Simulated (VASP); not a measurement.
# Al8N in VASP: a series of runs

The runs below take Al8N through single point, with PBE.

Everything below comes from runs of VASP 6.6.1. Logs are shortened: lines on timing, memory, paths and dates and some standing lists are left out, and cuts for length are marked.

### Step 1. The cell of the first run

The cell holds a slab with vacuum, 9 atoms: a = 2.854 Å, b = 2.854 Å, c = 31.975 Å, α = 90.00°, β = 90.00°, γ = 120.00°.

### Step 2. Single point, PBE

The input, INCAR:

```
SYSTEM = Al8N
ALGO = Normal
DIPOL = 0.5 0.5 0.414
EDIFF = 1E-7
ENCUT = 520
GGA = PE
IDIPOL = 3
ISIF = 2
ISMEAR = 0
LASPH = .True.
LCHARG = .True.
LDIPOL = .True.
LELF = .True.
LREAL = .False.
LVACPOTAV = .True.
LVHAR = .True.
LWAVE = .False.
NBANDS = 24
NELM = 60
PREC = Accurate
SIGMA = 0.1
```

The input, KPOINTS:

```
k-points
0
Gamma
  9 9 1
  0 0 0
```

The input, POSCAR:

```
Al8N
1.0
    2.8535431553      0.0000000000      0.0000000000
   -1.4267715776      2.4712408633      0.0000000000
    0.0000000000      0.0000000000     31.9749291745
Al N
8 1
Direct
    0.3333333333      0.6666666667      0.1250980097
    0.0000000000      0.0000000000      0.1984481219
    0.6666666667      0.3333333333      0.2717982342
    0.0000000000      0.0000000000      0.3451483464
    0.3333333333      0.6666666667      0.4179223923
    0.0000000000      0.0000000000      0.4916598226
    0.6666666667      0.3333333333      0.5654146322
    0.0000000000      0.0000000000      0.6403432221
    0.1666666667      0.6666666667      0.6739202932
```

Potentials or basis: VASP PAW PBE potentials, release 64 (Al, N).

Launch:

```
cat potpaw_PBE.64/Al/POTCAR potpaw_PBE.64/N/POTCAR > POTCAR
mpirun -np 1 vasp_std > vasp.out
```

OUTCAR:

```text
SYSTEM = Al8N
   EDIFF = 1E-7
   ENCUT = 520
   GGA = PE
   ISIF = 2
   ISMEAR = 0
   LASPH = .True.
   LREAL = .False.
   NELM = 60
   PREC = Accurate

 ion  position               nearest neighbor table
   1  0.333  0.667  0.125-   2 2.87   2 2.87   2 2.87
   2  0.000  0.000  0.198-   1 2.87   1 2.87   1 2.87   3 2.87   3 2.87   3 2.87
   3  0.667  0.333  0.272-   4 2.87   4 2.87   4 2.87   2 2.87   2 2.87   2 2.87
   4  0.000  0.000  0.345-   5 2.85   5 2.85   5 2.85   3 2.87   3 2.87   3 2.87
   5  0.333  0.667  0.418-   4 2.85   4 2.85   4 2.85   6 2.88   6 2.88   6 2.88
   6  0.000  0.000  0.492-   5 2.88   5 2.88   5 2.88   7 2.88   7 2.88   7 2.88
   7  0.667  0.333  0.565-   6 2.88   6 2.88   6 2.88   8 2.91   8 2.91   8 2.91
   8  0.000  0.000  0.640-   9 1.65   9 2.02   9 2.33   7 2.91   7 2.91   7 2.91
   9  0.167  0.667  0.674-   8 1.65   8 2.02   8 2.33

  LATTYP: Found a hexagonal cell.
 ALAT       =     2.8535431553
 C/A-ratio  =    11.2053427736

  Lattice vectors:

 A1 = (   2.8535431553,   0.0000000000,   0.0000000000)
 A2 = (  -1.4267715776,   2.4712408633,   0.0000000000)
 A3 = (   0.0000000000,   0.0000000000,  31.9749291745)

Analysis of symmetry for initial positions (statically):
=====================================================================
 Subroutine PRICEL returns:
 Original cell was already a primitive cell.

 Routine SETGRP: Setting up the symmetry group for a
 hexagonal supercell.

 Subroutine GETGRP returns: Found  1 space group operations
 (whereof  1 operations were pure point group operations)
 out of a pool of 24 trial point group operations.

The static configuration has the point symmetry C_1 .

Analysis of symmetry for dynamics (positions and initial velocities):
=====================================================================
 Subroutine PRICEL returns:
 Original cell was already a primitive cell.

 Routine SETGRP: Setting up the symmetry group for a
 hexagonal supercell.

 Subroutine GETGRP returns: Found  1 space group operations
 (whereof  1 operations were pure point group operations)
 out of a pool of 24 trial point group operations.

The dynamic configuration has the point symmetry C_1 .

 Subroutine INISYM returns: Found  1 space group operations
 (whereof  1 operations are pure point group operations),
 and found     1 'primitive' translations

----------------------------------------------------------------------------------------

                                     Primitive cell

  volume of cell :     225.4806

  direct lattice vectors                    reciprocal lattice vectors
     2.853543155  0.000000000  0.000000000     0.350441520  0.202327506  0.000000000
    -1.426771578  2.471240863  0.000000000     0.000000000  0.404655012  0.000000000
     0.000000000  0.000000000 31.974929175     0.000000000  0.000000000  0.031274502

  length of vectors
     2.853543155  2.853543155 31.974929175     0.404655012  0.404655012  0.031274502

  position of ions in fractional coordinates (direct lattice)
     0.333333333  0.666666667  0.125098010
     0.000000000  0.000000000  0.198448122
     0.666666667  0.333333333  0.271798234
     0.000000000  0.000000000  0.345148346
     0.333333333  0.666666667  0.417922392
     0.000000000  0.000000000  0.491659823
     0.666666667  0.333333333  0.565414632
     0.000000000  0.000000000  0.640343222
     0.166666667  0.666666667  0.673920293

  ion indices of the primitive-cell ions
   primitive index   ion index
                 1           1
                 2           2
                 3           3
                 4           4
                 5           5
                 6           6
                 7           7
                 8           8
                 9           9

----------------------------------------------------------------------------------------

 KPOINTS: k-points

Automatic generation of k-mesh.
 Grid dimensions read from file:
 generate k-points for:    9    9    1

 Generating k-lattice:

  Cartesian coordinates                     Fractional coordinates (reciprocal lattice)
     0.038937947  0.022480834  0.000000000     0.111111111 -0.000000000  0.000000000
     0.000000000  0.044961668  0.000000000     0.000000000  0.111111111  0.000000000
     0.000000000  0.000000000  0.031274502     0.000000000  0.000000000  1.000000000

  Length of vectors
     0.044961668  0.044961668  0.031274502

  Shift w.r.t. Gamma in fractional coordinates (k-lattice)
     0.000000000  0.000000000  0.000000000

 Subroutine IBZKPT returns following result:
 ===========================================

 Found     41 irreducible k-points:

 Following reciprocal coordinates:
            Coordinates               Weight
  0.000000  0.000000  0.000000      1.000000
  0.111111  0.000000  0.000000      2.000000
  0.000000  0.111111  0.000000      2.000000
 -0.111111  0.111111  0.000000      2.000000
  0.222222  0.000000  0.000000      2.000000
  0.000000  0.222222  0.000000      2.000000
[... 16 lines left out ...]
  0.333333  0.111111  0.000000      2.000000
 -0.111111  0.444444  0.000000      2.000000
 [... further k-points ...]
   k-points           NKPTS =     41   k-points in BZ     NKDIM =     41   number of bands    NBANDS=     24
   number of dos      NEDOS =    301   number of ions     NIONS =      9
   total plane-waves  NPLWV = 138240
   dimension x,y,z NGX =    24 NGY =   24 NGZ =  240
   dimension x,y,z NGXF=    48 NGYF=   48 NGZF=  480
   ions per type =               8   1
   NGX,Y,Z   is equivalent  to a cutoff of  13.98, 13.98, 12.48 a.u.
   NGXF,Y,Z  is equivalent  to a cutoff of  27.96, 27.96, 24.96 a.u.
 SYSTEM =  Al8N
   PREC   = accura    normal or accurate (medium, high low for compatibility)
   ISTART =      0    job   : 0-new  1-cont  2-samecut
   ICHARG =      2    charge: 1-file 2-atom 10-const
   ISPIN  =      1    spin polarized calculation?
   LNONCOLLINEAR =      F non collinear calculations
   LSORBIT =      F    spin-orbit coupling
   LASPH  =      T    aspherical Exc in radial PAW
   ENCUT  =  520.0 eV  38.22 Ry    6.18 a.u.   5.31  5.31 59.45*2*pi/ulx,y,z
   NELM   =     60;   NELMIN=  2; NELMDL= -5     # of ELM steps
   EDIFF  = 0.1E-06   stopping-criterion for ELM
   LREAL  =      F    real-space projection
   EDIFFG = 0.1E-05   stopping-criterion for IOM
   NSW    =      0    number of steps for IOM
   IBRION =     -1    ionic relax: 0-MD 1-quasi-New 2-CG
   NFREE  =      0    steps in history (QN), initial steepest desc. (CG)
   ISIF   =      2    stress and relaxation
   ISYM   =      2    0-nonsym 1-usesym 2-fastsym
   POTIM  = 0.5000    time-step for ionic-motion
   TEBEG  =    0.0;   TEEND  =   0.0 temperature during run
   PSTRESS=    0.0 pullay stress
   NELECT =      29.0000    total number of electrons
   NUPDOWN=      -1.0000    fix difference up-down
   EMIN   =  10.00;   EMAX   =-10.00  energy-range for DOS
   EFERMI =   0.00;   METHOD = LEGACY
   ISMEAR =     0;   SIGMA  =   0.10  broadening in eV -4-tet -1-fermi 0-gaus
   EFERMI_NEDOS =   21; number of points for ismear=-14 and -15
   IALGO  =     38    algorithm
   IMIX   =      4    mixing-type and parameters
     AMIX     =   0.40;   BMIX     =  1.00
     AMIX_MAG =   1.60;   BMIX_MAG =  1.00
  volume/ion in A,a.u.               =      25.05       169.07
  Fermi-wavevector in a.u.,A,eV,Ry     =   0.826363  1.561601  9.291101  0.682877
  Thomas-Fermi vector in A             =   1.938382
   LORBIT       =      0    0 simple, 1 ext, 2 COOP (PROOUT), +10 PAW based schemes
   GGA     = PE    functional components
   LHFCALC =     F    Hartree Fock is set to
   AEXX    =    0.0000 exact exchange contribution
   IVDW    =     0    specifies the selected vdW correction
   LEPSILON=     F    determine dielectric tensor
   LRPA    =     F    only Hartree local field effects (RPA)
 non-spin polarized calculation
 Gauss-broadening in eV      SIGMA  =   0.10
  energy-cutoff  :      520.00
  volume of cell :      225.48
 maximum number of plane-waves:      6109
 NGX is ok and might be reduce to    24

 number of electron      28.9999999 magnetization

 dipolmoment           0.000000      0.000000      0.160442 electrons x Angstroem

 Free energy of the ion-electron system (eV)
  ---------------------------------------------------
  ext. energy  EPLUGINS =         0.00000000
  ---------------------------------------------------
  free energy    TOTEN  =       -35.86168807 eV

  energy without entropy =      -35.83381498  energy(sigma->0) =      -35.84775152

 E-fermi :   2.2933     XC(G=0):  -6.8032

 val. band max:        2.2592979558   @ k =  -0.3333  -0.4444   0.0000
 cond. band min:       2.3182446812   @ k =   0.1111   0.1111   0.0000
 fundamental gap:      0.0589467254
 Fermi energy:         2.2933053555

 k-point     1 :       0.0000    0.0000    0.0000
  band No.  band energies     occupation
      1     -12.4032      2.00000
      2      -8.7571      2.00000
      3      -8.3959      2.00000
      4      -7.8747      2.00000
      5      -7.0921      2.00000
      6      -6.1708      2.00000
[... 16 lines left out ...]
     23      12.0270      0.00000
     24      12.8598      0.00000

 k-point     2 :       0.1111    0.0000    0.0000
  band No.  band energies     occupation
      1     -12.2281      2.00000
      2      -8.4585      2.00000
      3      -8.0985      2.00000
      4      -7.5792      2.00000
      5      -6.7992      2.00000
      6      -5.8816      2.00000
[... 16 lines left out ...]
     23      10.3755      0.00000
     24      10.6075      0.00000

 k-point     3 :       0.0000    0.1111    0.0000
  band No.  band energies     occupation
      1     -12.2271      2.00000
      2      -8.4585      2.00000
      3      -8.0985      2.00000
      4      -7.5792      2.00000
      5      -6.7992      2.00000
      6      -5.8815      2.00000
[... 16 lines left out ...]
     23      10.3220      0.00000
     24      10.6131      0.00000

 k-point     4 :      -0.1111    0.1111    0.0000
  band No.  band energies     occupation
      1     -12.2271      2.00000
      2      -8.4585      2.00000
      3      -8.0985      2.00000
      4      -7.5792      2.00000
      5      -6.7992      2.00000
      6      -5.8814      2.00000
[... 16 lines left out ...]
     23      10.2926      0.00000
     24      10.6103      0.00000

 k-point     5 :       0.2222    0.0000    0.0000
  band No.  band energies     occupation
      1     -11.7415      2.00000
      2      -7.5667      2.00000
      3      -7.2104      2.00000
      4      -6.6971      2.00000
      5      -5.9256      2.00000
      6      -5.0205      2.00000
[... 16 lines left out ...]
     23       8.5086      0.00000
     24       8.8026      0.00000

 k-point     6 :       0.0000    0.2222    0.0000
  band No.  band energies     occupation
      1     -11.7377      2.00000
      2      -7.5667      2.00000
      3      -7.2104      2.00000
      4      -6.6971      2.00000
      5      -5.9254      2.00000
      6      -5.0199      2.00000
[... 16 lines left out ...]
     23       8.5319      0.00000
     24       8.7365      0.00000
[... 379 lines left out ...]
 k-point    21 :       0.1111    0.2222    0.0000
  band No.  band energies     occupation
      1     -11.3135      2.00000
      2      -6.6806      2.00000
      3      -6.3283      2.00000
      4      -5.8218      2.00000
      5      -5.0605      2.00000
      6      -4.1719      2.00000
[... 16 lines left out ...]
     23       6.8534      0.00000
     24       7.2350      0.00000

 k-point    22 :       0.3333   -0.1111    0.0000
  band No.  band energies     occupation
      1     -11.3168      2.00000
      2      -6.6806      2.00000
      3      -6.3283      2.00000
      4      -5.8216      2.00000
      5      -5.0603      2.00000
      6      -4.1714      2.00000
[... 16 lines left out ...]
     23       6.7565      0.00000
     24       7.2442      0.00000

 k-point    23 :       0.3333    0.1111    0.0000
  band No.  band energies     occupation
      1     -10.7040      2.00000
      2      -4.9260      2.00000
      3      -4.5848      2.00000
      4      -4.0995      2.00000
      5      -3.3845      2.00000
      6      -2.6165      2.00000
[... 16 lines left out ...]
     23       5.8308      0.00000
     24       6.1721      0.00000

 k-point    24 :      -0.1111    0.4444    0.0000
  band No.  band energies     occupation
      1     -10.6939      2.00000
      2      -4.9260      2.00000
      3      -4.5846      2.00000
      4      -4.0989      2.00000
      5      -3.3830      2.00000
      6      -2.6209      2.00000
[... 16 lines left out ...]
     23       5.8252      0.00000
     24       6.1447      0.00000

 [... further k-points ...]
[... 5 lines left out ...]
  --------------------------------------------------------------------------------------
  -------------------------------------------------------------------------------------
  Total        2.4123883      2.0759723      0.9751140     -3.2918783     -3.5444410      4.3725632
  in kB       17.1414946     14.7510531      6.9287812    -23.3908088    -25.1854210     31.0697360
  external PRESSURE =      12.9404430 kB  Pullay stress =       0.0000000 kB

 VOLUME and BASIS-vectors are now :
 -----------------------------------------------------------------------------
  energy-cutoff  :      520.00
  volume of cell :      225.48
      direct lattice vectors                 reciprocal lattice vectors
     2.853543155  0.000000000  0.000000000     0.350441520  0.202327506  0.000000000
    -1.426771578  2.471240863  0.000000000     0.000000000  0.404655012  0.000000000
     0.000000000  0.000000000 31.974929175     0.000000000  0.000000000  0.031274502

 POSITION                                       TOTAL-FORCE (eV/Angst)
 -----------------------------------------------------------------------------------
     -0.00000      1.64749      4.00000         0.003783     -0.000117     -0.041494
      0.00000      0.00000      6.34536        -0.001174      0.001812      0.012053
      1.42677      0.82375      8.69073         0.001668     -0.000585     -0.031362
      0.00000      0.00000     11.03609         0.007018     -0.001009     -0.068744
     -0.00000      1.64749     13.36304        -0.025622      0.000467      0.212582
      0.00000      0.00000     15.72079         0.014890     -0.011582     -0.125870
      1.42677      0.82375     18.07909        -0.008910     -0.000841     -0.155228
      0.00000      0.00000     20.47493        -4.063687      3.356768      0.202768
     -0.47559      1.64749     21.54855         4.072035     -3.344912     -0.004706
 -----------------------------------------------------------------------------------
    total drift:                                0.000054      0.000017     -0.000181

  FREE ENERGIE OF THE ION-ELECTRON SYSTEM (eV)
  ---------------------------------------------------
  free  energy   TOTEN  =       -35.8616880666 eV

  energy  without entropy=      -35.8338149830  energy(sigma->0) =      -35.84775152

 vacuum level on the upper side and lower side of the slab        10.488         6.370
```

Run time: 8.4 min. Hardware: 1 thread of Intel Xeon Platinum 8488C (Sapphire Rapids), shared host; peak memory 0.44 GiB.

Results:

| Item | Value |
| --- | --- |
| Free energy | -35.8617 eV |
| Largest force | 5.275 eV/Å |
| Band gap on the k mesh | zero (an odd number of electrons rules out a gap without spin polarisation) |

Forces on the atoms (eV/Å):
```
Al   0.004  0.000 -0.041
Al  -0.001  0.002  0.012
Al   0.002 -0.001 -0.031
Al   0.007 -0.001 -0.069
Al  -0.026  0.000  0.213
Al   0.015 -0.012 -0.126
Al  -0.009 -0.001 -0.155
Al  -4.064  3.357  0.203
N    4.072 -3.345 -0.005
```

Levels at points of the mesh, in eV from the Fermi level:
```
           k point  band 12  band 13  band 14  band 15  band 16  band 17
(0.00, 0.00, 0.00)    -0.47     0.25     1.07     1.26     2.81     4.02
```

### Step 3. Single point, PBE

The input, INCAR:

```
PREC = Accurate
ENCUT = 520
EDIFF = 1E-6
ISMEAR = 0
SIGMA = 0.1
LREAL = False
LASPH = True
NELM = 80
ALGO = Normal
ISIF = 2
LWAVE = False
LCHARG = True
LDIPOL = True
IDIPOL = 3
DIPOL = 0.5 0.5 0.414
GGA = PE
LELF = True
LVHAR = True
LVACPOTAV = True
NBANDS = 24
```

The input, KPOINTS:

```
regular mesh
0
Gamma
  9 9 1
```

POSCAR: that of step 2 with these lines changed.

```diff
@@ -16,2 +16,2 @@
     0.0000000000      0.0000000000      0.6403432221
-    0.1666666667      0.6666666667      0.6739202932
+    0.5000000000      0.3333333333      0.6734119671
```

Potentials or basis: VASP PAW PBE potentials, release 64 (Al, N).

Launch:

```
cat potpaw_PBE.64/Al/POTCAR potpaw_PBE.64/N/POTCAR > POTCAR
mpirun -np 1 vasp_std > vasp.out
```

Run time: 8.3 min. Hardware: 1 thread of Intel Xeon Platinum 8488C (Sapphire Rapids), shared host; peak memory 0.45 GiB.

It converged, with:

* Free energy: -35.8476 eV
* Largest force: 5.629 eV/Å
* Band gap on the k mesh: zero (an odd number of electrons rules out a gap without spin polarisation)

Forces in eV/Å, atoms in the order of the input:
```
Al  -0.002  0.001 -0.054
Al  -0.001 -0.002  0.025
Al  -0.001 -0.001 -0.039
Al   0.006  0.004 -0.062
Al   0.018 -0.009  0.175
Al   0.014  0.010 -0.103
Al   0.012 -0.005 -0.076
Al  -4.366 -3.551  0.141
N    4.321  3.553 -0.008
```

Levels at points of the mesh, in eV from the Fermi level:
| k point | band 10 | band 11 | band 12 | band 13 | band 14 | band 15 | band 16 | band 17 | band 18 | band 19 |
| --- | --- | --- | --- | --- | --- | --- | --- | --- | --- | --- |
| (0.00, 0.00, 0.00) | -3.33 | -1.91 | -0.47 | 0.19 | 1.03 | 1.27 | 2.82 | 4.03 | 5.16 | 6.36 |

The gap in the log of VASP goes by the Fermi energy; the results here count the filled bands.